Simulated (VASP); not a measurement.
## TaN: single point with PBE

TaN:

```
CELL_PARAMETERS angstrom
2.91710 0.00000 0.00000
-1.45855 2.52628 0.00000
0.00000 0.00000 5.91485
ATOMIC_POSITIONS crystal
Ta 0.00000 0.00000 0.00000
Ta 0.00000 0.00000 0.50000
N 0.33333 0.66667 0.25000
N 0.66667 0.33333 0.75000
```

```json
{"Program": "VASP 6.6.1", "Task": "single point", "Functional": "PBE", "Potentials or basis": "VASP PAW PBE potentials, release 64 (Ta_pv, N)", "Cutoff": "520 eV", "k mesh": "24 × 24 × 10", "Occupations": "gaussian, width 0.1 eV", "Spin": "no spin polarisation"}
```

The pressure is 0.7 GPa and the band gap on the k mesh is zero (bands 16 and 17 overlap by 1.13 eV).

Stress tensor (GPa, compression positive):
```
0.78 0.00 0.00
0.00 0.78 0.00
0.00 0.00 0.62
```

Levels at points of the mesh, in eV from the Fermi level:
| k point | band 12 | band 13 | band 14 | band 15 | band 16 | band 17 | band 18 | band 19 | band 20 | band 21 |
| --- | --- | --- | --- | --- | --- | --- | --- | --- | --- | --- |
| (0.00, 0.00, 0.00) | -4.30 | -3.49 | -1.98 | -1.98 | -0.22 | -0.22 | 0.57 | 0.57 | 2.33 | 3.14 |
| (0.50, 0.00, 0.00) | -5.37 | -4.14 | -3.70 | -2.79 | -2.13 | 2.85 | 3.96 | 4.83 | 5.16 | 5.43 |
| (0.00, 0.00, 0.50) | -3.84 | -3.84 | -3.84 | -0.66 | -0.66 | 0.99 | 0.99 | 0.99 | 0.99 | 4.32 |
| (0.50, 0.00, 0.50) | -5.87 | -4.33 | -4.33 | -2.21 | -2.21 | 3.90 | 3.90 | 4.76 | 4.76 | 5.65 |

Run time: 3.6 min on 1 thread of Intel(R) Xeon(R) Platinum 8259CL CPU @ 2.50GHz (Skylake/Cascade Lake), on a shared host, peak memory 0.43 GiB.

Caveat: spin-orbit coupling is left out, which moves the levels of the heavy elements.
